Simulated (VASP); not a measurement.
Write the native input for VASP 6.6.1 that does the following.

* Task: relaxation of cell and atoms
* Functional: PBE
* Potentials or basis: VASP PAW PBE potentials, release 64 (Al, Pd)
* Cutoff: 600 eV
* k mesh: 4 × 4 × 2
* Occupations: gaussian, width 0.1 eV
* Spin: no spin polarisation
* Dipole correction: no
* Further INCAR settings: ALGO = Normal; EDIFF = 1e-06; IBRION = 2; EDIFFG = -0.04; NSW = 90; ISIF = 3

The structure of Al3Pd lies in POSCAR:

```
Al3Pd
1.0
    2.6375683515     -3.1783620907      0.0000000000
    2.6375683515      3.1783620907      0.0000000000
    0.0000000000      0.0000000000      7.9745001943
Al Pd
6 2
Direct
    0.0568450081      0.4265360820      0.7616516721
    0.9431549919      0.5734639180      0.2616516721
    0.5734639180      0.9431549919      0.7616516721
    0.4265360820      0.0568450081      0.2616516721
    0.5322852873      0.4677147127      0.0015579878
    0.4677147127      0.5322852873      0.5015579878
    0.1056743976      0.8943256024      0.9752982558
    0.8943256024      0.1056743976      0.4752982558
```

These files were run (other wordings do the same):

INCAR

```
SYSTEM = Al3Pd
PREC = Accurate
ENCUT = 600
EDIFF = 1E-6
ISMEAR = 0
SIGMA = 0.1
LREAL = .FALSE.
LASPH = .TRUE.
NELM = 60
ALGO = Normal
ISIF = 3
LWAVE = .FALSE.
LCHARG = .FALSE.
GGA = PE
IBRION = 2
NSW = 90
EDIFFG = -0.04
```

KPOINTS

```
regular mesh
0
G
  4 4 2
  0 0 0
```

Potentials or basis: VASP PAW PBE potentials, release 64 (Al, Pd).

The run is started by

```console
$ cat potpaw_PBE.64/Al/POTCAR potpaw_PBE.64/Pd/POTCAR > POTCAR
$ mpirun -np 1 vasp_std > vasp.out
```

It gave:

```yaml
Relaxed_volume: 16.52 Å³/atom
Relaxed_cell: a = 4.192 Å, b = 4.192 Å, c = 7.701 Å, α = 90.00°, β = 90.00°, γ = 102.41°
Space_group_after_relaxing_to_0.1_Å: Cmc2_1 (No. 36)
Energy_gained_by_relaxing: 11.8 meV/atom
Ionic_steps: 17
Pressure_after_relaxing: 0.2 GPa
Largest_force_after_relaxing: 0.036 eV/Å
Band_gap_on_the_k_mesh: zero (bands 19 and 20 overlap by 2.80 eV)
```

Caveat: the k points lie up to 0.41 Å⁻¹ apart in the final cell, too coarse for converged energies and pressures of a metal.

Wall time 5.6 min on 1 thread of Intel(R) Xeon(R) 6975P-C (Granite Rapids) (shared host), peak memory 0.31 GiB.
